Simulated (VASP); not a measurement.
**Al15ZnO23 (a cell with a defect): single point with PBE**

System: Al15ZnO23 (a cell with a defect).

```xyz
39
Lattice="2.4039 1.3879 4.3742 -4.8079 2.7758 8.7484 0.0000 -5.5517 8.7484" Properties=species:S:1:pos:R:3 pbc="T T T"
Al    0.1053    0.2012    8.7010
Al    0.0008   -0.0213    1.9743
Al    0.0652    0.0443    4.6419
Al   -0.0048   -2.7669   12.8687
Al    0.0066   -2.7714   15.5547
Al    0.0510   -2.8984    6.1458
Al    0.0718   -2.9022    9.0875
Al   -2.4199    1.3862   12.8854
Al   -2.4193    1.4070   15.5654
Al   -2.3876    1.4000    6.3329
Al   -2.4289    1.3795    8.9940
Al   -2.3746   -1.4045   17.2120
Al   -2.3896   -1.4321   19.9217
Al   -2.4071   -1.4046   10.6447
Al   -2.3743   -1.4237   13.3415
Zn   -0.0997    0.0385   11.3266
O     0.9187   -1.4209    5.4891
O     1.6224    0.1601    7.6648
O    -1.5372   -0.0985    5.5680
O     0.8136    1.4888    5.4514
O    -0.9162    1.4270    7.6908
O     0.9916   -4.2288    9.8683
O     1.6407   -2.5019   11.9794
O    -1.6229   -2.9085    9.7879
O     0.7813   -1.3202    9.7284
O    -0.7590   -4.2203   12.0314
O    -1.0146   -1.4503   12.0361
O    -1.4812   -0.1388    9.6181
O    -0.8241    1.6726   12.0319
O    -4.0762    1.2386    9.8752
O    -1.6255    2.8130    9.8343
O    -3.1721   -0.0503   12.0077
O    -3.3673    2.8180   12.0566
O    -1.4323   -2.8156   14.2232
O    -0.7635   -1.2465   16.3573
O    -4.0428   -1.5911   14.1550
O    -1.6590    0.0493   14.1957
O    -3.1810   -2.7911   16.3878
O    -3.4492    0.0695   16.3748
```

- Program: VASP 6.6.1
- Task: single point
- Functional: PBE
- Potentials or basis: VASP PAW PBE potentials, release 64 (Al, Zn, O)
- Cutoff: 520 eV
- k mesh: 1 × 1 × 1
- Occupations: fermi-dirac, width 0.01 eV
- Spin: no spin polarisation
- Dipole correction: no
- Charge: 1
- Further INCAR settings: LREAL = Auto; ALGO = Normal; EDIFF = 1e-06; NBANDS = 122; NELECT = 194.0

- Largest force: 0.094 eV/Å

Forces in eV/Å, atoms in the order of the input:
```
Al  -0.013 -0.013  0.000
Al   0.005  0.004 -0.014
Al   0.000 -0.003  0.009
Al  -0.003  0.005 -0.011
Al   0.007  0.005  0.003
Al  -0.003 -0.007 -0.006
Al  -0.002 -0.001  0.004
Al   0.002  0.003 -0.004
Al   0.001 -0.006  0.009
Al  -0.001  0.005 -0.004
Al  -0.002  0.003  0.006
Al  -0.002 -0.003 -0.006
Al   0.001 -0.001  0.006
Al   0.008  0.005 -0.009
Al  -0.004  0.000  0.015
Zn   0.066  0.002 -0.010
O   -0.004  0.005  0.008
O   -0.002 -0.015 -0.007
O    0.010  0.029 -0.015
O    0.000  0.005 -0.003
O    0.007 -0.008 -0.004
O    0.002  0.008  0.001
O    0.003 -0.005 -0.002
O    0.004  0.006 -0.002
O    0.006 -0.004 -0.008
O    0.001 -0.008 -0.003
O   -0.046 -0.074  0.035
O   -0.020 -0.002 -0.017
O   -0.025  0.048  0.025
O    0.005  0.011  0.005
O    0.005 -0.005  0.001
O   -0.010 -0.003 -0.001
O    0.007 -0.005  0.004
O   -0.005  0.006 -0.004
O    0.001 -0.005 -0.003
O    0.004  0.010  0.001
O   -0.001  0.007  0.004
O   -0.003  0.001 -0.002
O   -0.001 -0.002 -0.003
```

Levels at points of the mesh, in eV from the Fermi level:
| k point | band 93 | band 94 | band 95 | band 96 | band 97 | band 98 | band 99 | band 100 | band 101 | band 102 |
| --- | --- | --- | --- | --- | --- | --- | --- | --- | --- | --- |
| (0.00, 0.00, 0.00) | -0.69 | -0.64 | -0.50 | -0.44 | -0.26 | 2.81 | 5.96 | 6.69 | 7.27 | 8.17 |

Wall time 3.2 min on 1 thread of Intel Xeon 8481C (shared host), peak memory 0.53 GiB.

Caveat: the k points lie up to 1.22 Å⁻¹ apart, too coarse for converged energies, forces and pressures; the cell carries a net charge on a neutralising background, which shifts energy and pressure; the cell is charged against a uniform background, so pressure and absolute levels hang on convention.
